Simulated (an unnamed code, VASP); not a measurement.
Given: the input of a run of the unnamed code on MnS.

input.yaml

```yaml
crystal:
  lattice:
    - [0.0, 2.6045, 2.6045]
    - [2.6045, 0.0, 2.6045]
    - [2.6045, 2.6045, 0.0]
  atoms:
    - { symbol: Mn, position: [0.0, 0.0, 0.0], spin: 4.0 }
    - { symbol: S, position: [0.5, 0.5, 0.5] }
hamiltonian:
  xc: pbe
  pseudopotentials: { kind: paw }
magnetization:
  spin_polarized: true
kpoints:
  mp_grid: { grid: [9, 9, 9] }
scf:
  occupations: { method: gaussian, width: 0.025 }
output:
  forces: true
  stress: true
  eigenvalues: true
```

Potentials or basis: unnamed-code PAW.

Launch:

```bash
$ dft run input.yaml --threads 2 --pin off --max-ram 5632MiB --backend cpu --events-out ev --progress --plain --runs-dir out
```

Task: Set up the same calculation for VASP 6.6.1. Potentials there: VASP PAW PBE potentials, release 64 (Mn_pv, S).

Result: As run (the cutoff follows the program's own potentials):

Contents of INCAR:

```
SYSTEM = MnS
PREC = Accurate
ENCUT = 520
EDIFF = 1E-7
ISMEAR = 0
SIGMA = 0.025
LREAL = .FALSE.
LASPH = .TRUE.
NELM = 150
ALGO = Fast
ISIF = 2
LWAVE = .FALSE.
LCHARG = .FALSE.
ISPIN = 2
MAGMOM = 4 0
LORBIT = 11
LMAXMIX = 4
GGA = PE
NBANDS = 20
```

File KPOINTS:

```
regular mesh
0
G
  9 9 9
  0 0 0
```

The input POSCAR:

```
MnS
1.0
    0.0000000000      2.6045000000      2.6045000000
    2.6045000000      0.0000000000      2.6045000000
    2.6045000000      2.6045000000      0.0000000000
Mn S
1 1
Direct
    0.0000000000      0.0000000000      0.0000000000
    0.5000000000      0.5000000000      0.5000000000
```

Potentials or basis: VASP PAW PBE potentials, release 64 (Mn_pv, S).

Command:

```sh
$ cat potpaw_PBE.64/Mn_pv/POTCAR potpaw_PBE.64/S/POTCAR > POTCAR
$ mpirun -np 1 vasp_std > vasp.out
```

Both were run:

|  | VASP | unnamed code | unnamed code less VASP |
| --- | --- | --- | --- |
| gap on the k mesh at the Fermi level (eV) | none | none | - |
| pressure (GPa) | -2.9 | -2.8 | +0.01 |
| net moment per atom (μB) | 2.36 | 2.36 | 0.000 |
| size of the moment on the site where the two differ most (μB) | 4.26 | 4.21 | -0.047 |

Site moments also hang on the region over which each program counts them. A gap of «none» marks a metal or a gap that the smearing closes. VASP's potentials hold 19 valence electrons a cell and the unnamed code's 21, so a difference there can come from the potentials and not from the codes.

How long it took:

|  | unnamed code | VASP |
| --- | --- | --- |
| wall time | 1.6 s | not given |
| run on | 2 threads | 1 core |
| processor | Arm Neoverse V2 | virtual AMD Turin |
| launch command | `dft run input.yaml --threads 2 --pin off --max-ram 5632MiB --backend cpu --events-out ev --progress --plain --runs-dir out` | `mpirun -np 1 vasp_std > vasp.out` |

Each run was timed once on a host shared with other jobs, which can slow it. A run may also have computed things that aren't shown. The unnamed code was a development build. These times show the scale of the cost.
